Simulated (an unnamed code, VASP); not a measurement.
# Two plane-wave programs on FeO

The input INCAR:

```
SYSTEM = FeO
PREC = Accurate
ENCUT = 600
EDIFF = 1E-6
ISMEAR = 0
SIGMA = 0.024
LREAL = .False.
LASPH = .True.
NELM = 200
ALGO = Normal
ISIF = 2
LWAVE = .False.
LCHARG = .False.
ISPIN = 2
MAGMOM = 3 0
LORBIT = 11
LMAXMIX = 4
GGA = PE
NBANDS = 22
GGA_COMPAT = .False.
```

Contents of KPOINTS:

```
regular mesh
0
Gamma
  11 11 11
  0 0 0
```

File POSCAR:

```
FeO
1.0
    0.0000000000      2.1554000000      2.1554000000
    2.1554000000      0.0000000000      2.1554000000
    2.1554000000      2.1554000000      0.0000000000
Fe O
1 1
Direct
    0.0000000000      0.0000000000      0.0000000000
    0.5000000000      0.5000000000      0.5000000000
```

File input.yaml:

```yaml
crystal:
  lattice:
    - [0.0, 2.1554, 2.1554]
    - [2.1554, 0.0, 2.1554]
    - [2.1554, 2.1554, 0.0]
  atoms:
    - { symbol: Fe, position: [0.0, 0.0, 0.0], spin: 3.0 }
    - { symbol: O, position: [0.5, 0.5, 0.5] }
hamiltonian:
  xc: pbe
  pseudopotentials: { kind: paw }
magnetization:
  spin_polarized: true
kpoints:
  mp_grid: { grid: [11, 11, 11] }
scf:
  occupations: { method: gaussian, width: 0.024 }
output:
  forces: true
  stress: true
  eigenvalues: true
  write_density: true
  write_potential: true
  elf: true
  volumetric_format: npy
```

Alike in both runs: task single point; functional PBE; k mesh 11 × 11 × 11; occupations gaussian, width 0.024 eV; collinear spin.

|  | VASP | unnamed code |
| --- | --- | --- |
| version | VASP 6.6.1 | unnamed code |
| potentials or method | VASP PAW PBE potentials, release 64 (Fe_sv, O) | unnamed-code PAW |
| plane-wave cutoff (eV) | 600 | 420 |
| valence electrons in the cell | 22 | 22 |

The unnamed code gave:

- gap on the k mesh at the Fermi level (eV): none
- pressure (GPa): -0.3
- net moment per atom (μB): 2.00
- size of the moment on the site where the two differ most (μB): 3.45

Problem. Estimate VASP's values.

Solution. gap on the k mesh at the Fermi level (eV): none; pressure (GPa): -2.6; net moment per atom (μB): 2.00; size of the moment on the site where the two differ most (μB): 3.48.

Site moments also hang on the region over which each program counts them. A gap of «none» marks a metal or a gap that the smearing closes.

Run times:

|  | VASP | unnamed code |
| --- | --- | --- |
| wall time | not given | 2.8 s |
| run on | 1 core | 2 threads |
| processor | Intel Xeon Platinum 8259CL (Skylake/Cascade Lake) | Intel Xeon Platinum 8259CL (Skylake/Cascade Lake) |
| launch command | `mpirun -np 1 vasp_std > vasp.out` | `dft run input.yaml --threads 2 --pin off --max-ram 5632MiB --backend cpu --events-out ev --progress --plain --runs-dir out` |

Each run was timed once on a shared host, so it is rough. A time includes anything else that the run computed. The unnamed code was a development build.
